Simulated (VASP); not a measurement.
Input of a VASP 6.6.1 run:

INCAR

```
PREC = Accurate
ENCUT = 600
EDIFF = 1E-7
ISMEAR = 0
SIGMA = 0.2
LREAL = F
LASPH = T
NELM = 120
ALGO = Normal
ISIF = 3
LWAVE = F
LCHARG = F
GGA = PE
IBRION = 2
NSW = 36
EDIFFG = -0.08
GGA_COMPAT = F
NELMIN = 4
```

File KPOINTS:

```
Automatic mesh
0
Gamma
  5 5 5
```

POSCAR

```
WF3
1.0
    0.0000000000      3.2622489200      3.2622489200
    3.2622489200      0.0000000000      3.2622489200
    3.2622489200      3.2622489200      0.0000000000
W F
1 3
Direct
    0.0000000000      0.0000000000      0.0000000000
    0.5000000000      0.5000000000      0.5000000000
    0.2500000000      0.2500000000      0.2500000000
    0.7500000000      0.7500000000      0.7500000000
```

Potentials or basis: VASP PAW PBE potentials, release 64 (W_sv, F).

Launch:

```bash
$ cat potpaw_PBE.64/W_sv/POTCAR potpaw_PBE.64/F/POTCAR > POTCAR
$ mpirun -np 1 vasp_std > vasp.out
```

(1) Predict the space group after relaxing (to 0.1 Å).

(2) Predict the relaxed volume.

(3) What does it give for the relaxed cell?

## Answers

(1) Fm-3m (No. 225).

(2) 9.88 Å³/atom.

(3) a = 3.824 Å, b = 3.824 Å, c = 3.824 Å, α = 60.00°, β = 60.00°, γ = 60.00°.

Caveat: the volume moved by over 15 % at a fixed basis, so the end points are rough; an odd number of electrons without spin polarisation forces a metal; a magnetic or distorted state may lie lower.

Timing: the PBE cell relaxation behind this (4 atoms in its input) took 96 s of wall time on one MPI rank of Intel Xeon (Emerald Rapids). The host was shared with other jobs, which can slow a run.
